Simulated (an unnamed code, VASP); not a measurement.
V in VASP and in the unnamed code

```xyz
1
Lattice="-1.4637 1.4637 1.4637 1.4637 -1.4637 1.4637 1.4637 1.4637 -1.4637" Properties=species:S:1:pos:R:3 pbc="T T T"
V     0.0000    0.0000    0.0000
```

Alike in both runs: task single point; functional LDA; k mesh 16 × 16 × 16; occupations fermi-dirac, width 0.1 eV; no spin polarisation.

|  | VASP | unnamed code |
| --- | --- | --- |
| version | VASP 6.6.1 | unnamed code |
| potentials or method | VASP PAW LDA potentials, release 64 (V_sv), cutoff 520 eV | plane waves (420 eV) with PAW, scalar-relativistic |
| valence electrons in the cell | 13 | 13 |

The unnamed code gave:

```
pressure (GPa) : 0.1
```

**Question.** What did VASP give for the same quantities?

**Answer.** Pressure (GPa): 0.6.

LDA's correlation is that of Perdew and Zunger in VASP and of Perdew and Wang (1992) in the unnamed code.

Time and hardware:

- unnamed code: 0.64 s of wall time on 2 threads of an Arm Neoverse V2, started by `dft run input.yaml --threads 2 --pin off --max-ram 5120MiB --backend cpu --events-out ev --progress --plain --runs-dir out`.

Each run was timed once on a shared host, so it is rough. A run may also have computed things that aren't shown. The unnamed code was a development build. These times show the scale of the cost.
